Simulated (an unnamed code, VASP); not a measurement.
## Mg: VASP beside the unnamed code

Contents of INCAR:

```
SYSTEM = Mg
PREC = Accurate
ENCUT = 600
EDIFF = 1E-7
ISMEAR = 0
SIGMA = 0.1
LREAL = .False.
LASPH = .True.
NELM = 120
ALGO = Normal
ISIF = 3
LWAVE = .False.
LCHARG = .False.
GGA = PE
IBRION = 2
NSW = 100
EDIFFG = -0.01
GGA_COMPAT = .False.
NELMIN = 4
```

Contents of KPOINTS:

```
Automatic mesh
0
Gamma
  18 18 18
  0 0 0
```

The input POSCAR:

```
Mg
1.0
    3.0354426261      0.0000000000      0.0000000000
    0.0000000000      3.0354426261      0.0000000000
    0.0000000000      0.0000000000      3.0354426261
Mg
1
Direct
    0.0000000000      0.0000000000      0.0000000000
```

Input for the unnamed code:

```yaml
crystal:
  lattice:
    - [3.0354426261, 0.0, 0.0]
    - [0.0, 3.0354426261, 0.0]
    - [0.0, 0.0, 3.0354426261]
  atoms:
    - { symbol: Mg, position: [0.0, 0.0, 0.0] }
basis:
  ecutwfc: 420
kpoints:
  mp_grid: { grid: [18, 18, 18] }
hamiltonian:
  xc: pbe
scf:
  occupations: { method: gaussian, width: 0.1 }
output:
  forces: true
  stress: true
  eigenvalues: true
relax:
  adjacent_minimum: "off"
  f_tol: 0.01
  max_steps: 80
  cell: { stress_tol: 0.05 }
```

Alike in both runs: task relaxation of cell and atoms; functional PBE; k mesh 18 × 18 × 18; occupations gaussian, width 0.1 eV; no spin polarisation.

|  | VASP | unnamed code |
| --- | --- | --- |
| version | VASP 6.6.1 | unnamed code |
| potentials or method | VASP PAW PBE potentials, release 64 (Mg) | scalar-relativistic, plane waves, PAW |
| plane-wave cutoff (eV) | 600 | 420 |
| valence electrons in the cell | 2 | 10 |

The unnamed code gave:

* gap on the k mesh at the Fermi level, each at its own relaxed structure (eV): none
* relaxed volume (Å³/atom): 27.56
* relaxed length of the cell vector where the two differ most in proportion (Å): 3.020

**Question.** What did VASP give for the same quantities?

**Answer.** gap on the k mesh at the Fermi level, each at its own relaxed structure (eV): none; relaxed volume (Å³/atom): 27.49; relaxed length of the cell vector where the two differ most in proportion (Å): 3.018.

A gap of «none» marks a metal or a gap that the smearing closes. VASP's potentials hold 2 valence electrons a cell and the unnamed code's 10, so a difference there can come from the potentials and not from the codes.
